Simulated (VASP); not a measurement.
Set up this calculation in VASP 6.6.1, as the native input.

```
Task                   : electric field gradients
Functional             : PBEsol
Potentials or basis    : VASP PAW PBE potentials, release 64 (I)
Cutoff                 : 400 eV
k mesh                 : 14 × 14 × 14
Occupations            : fermi-dirac, width 0.03 eV
Spin                   : no spin polarisation
Dipole correction      : no
Further INCAR settings : ALGO = Normal; EDIFF = 1e-08; NBANDS = 10
```

The structure of I lies in POSCAR:

```
I
1.0
   -2.0774101250      2.0774101250      2.0774101250
    2.0774101250     -2.0774101250      2.0774101250
    2.0774101250      2.0774101250     -2.0774101250
I
1
Direct
    0.0000000000      0.0000000000      0.0000000000
```

These files were run (other wordings do the same):

INCAR

```
SYSTEM = I
PREC     = Accurate       ! precision mode
ENCUT    = 400            ! plane-wave cutoff, eV
EDIFF    = 1E-8           ! SCF threshold, eV
ISMEAR   = -1             ! smearing method
SIGMA    = 0.03           ! smearing width, eV
LREAL    = .FALSE.        ! projectors in reciprocal space
LASPH    = .TRUE.         ! aspherical terms in the spheres
NELM     = 120            ! most SCF steps
ALGO     = Normal         ! electronic algorithm
ISIF     = 2              ! what is computed and relaxed
LWAVE    = .FALSE.        ! write WAVECAR
LCHARG   = .FALSE.        ! write CHGCAR
GGA      = PS             ! functional
LEFG     = .TRUE.       
NBANDS   = 10             ! bands
GGA_COMPAT= .FALSE.
```

KPOINTS

```
Automatic mesh
0
G
  14 14 14
  0 0 0
```

Potentials or basis: VASP PAW PBE potentials, release 64 (I).

Command:

```console
$ cat potpaw_PBE.64/I/POTCAR > POTCAR
$ mpirun -np 1 vasp_std > vasp.out
```

Results of the run:

```yaml
Pressure: -2.4 GPa
Band_gap_on_the_k_mesh: zero (an odd number of electrons rules out a gap without spin polarisation)
Largest_electric_field_gradient_by_atom: under 0.05 V/Å² on every atom
```

Caveat: the PAW data sets were made with another functional, which shifts forces and pressure a little; spin-orbit coupling is left out, which moves the levels of the heavy elements; an odd number of electrons without spin polarisation forces a metal; a magnetic or distorted state may lie lower.

Run time: 22 s on 1 thread of Intel Xeon 8481C (shared host), peak memory 0.15 GiB.
